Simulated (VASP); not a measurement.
Write the native input for VASP 6.6.1 that does the following.

| Quantity | Value |
| --- | --- |
| Task | single point |
| Functional | PBE |
| Potentials or basis | VASP PAW PBE potentials, release 64 (Gd, O) |
| Cutoff | 800 eV |
| k mesh | 9 × 9 × 9 |
| Occupations | fermi-dirac, width 0.05 eV |
| Spin | no spin polarisation |
| Dipole correction | no |
| Second try | not_converged |
| Further INCAR settings | ALGO = All; EDIFF = 1e-06; NBANDS = 19 |

The structure of GdO lies in POSCAR:

```
GdO
1.0
    0.0000000000      2.7000000000      2.7000000000
    2.7000000000      0.0000000000      2.7000000000
    2.7000000000      2.7000000000      0.0000000000
Gd O
1 1
Direct
    0.0000000000      0.0000000000      0.0000000000
    0.7500000000      0.7500000000      0.7500000000
```

One way to write it, as run:

INCAR

```
PREC = Accurate ; ENCUT = 800
EDIFF = 1E-6 ; ISMEAR = -1
SIGMA = 0.05 ; LREAL = False
LASPH = True ; NELM = 300
ALGO = All ; ISIF = 2
LWAVE = False ; LCHARG = True
GGA = PE ; LVHAR = True
NBANDS = 19 ; GGA_COMPAT = False
LMAXMIX = 6 ; ISEARCH = 1
KPAR = 4
```

KPOINTS

```
regular mesh
0
Gamma
  9 9 9
```

Potentials or basis: VASP PAW PBE potentials, release 64 (Gd, O).

The run is started by

```bash
$ cat potpaw_PBE.64/Gd/POTCAR potpaw_PBE.64/O/POTCAR > POTCAR
$ mpirun -np 4 vasp_std > vasp.out
```

It gave:

| Quantity | Value |
| --- | --- |
| Pressure | -4.4 GPa |
| Band gap on the k mesh | zero (bands 12 and 13 overlap by 0.04 eV) |

Caveat: the cell stands under tension; spin-orbit coupling is left out, which moves the levels of the heavy elements; the run has no spin polarisation; semilocal functionals describe open f shells poorly, which spoils levels, moments and volumes.

Wall time 82 s on 4 MPI ranks on Intel(R) Xeon(R) Platinum 8259CL CPU @ 2.50GHz (Skylake/Cascade Lake) (shared host), peak memory 0.29 GiB a rank.
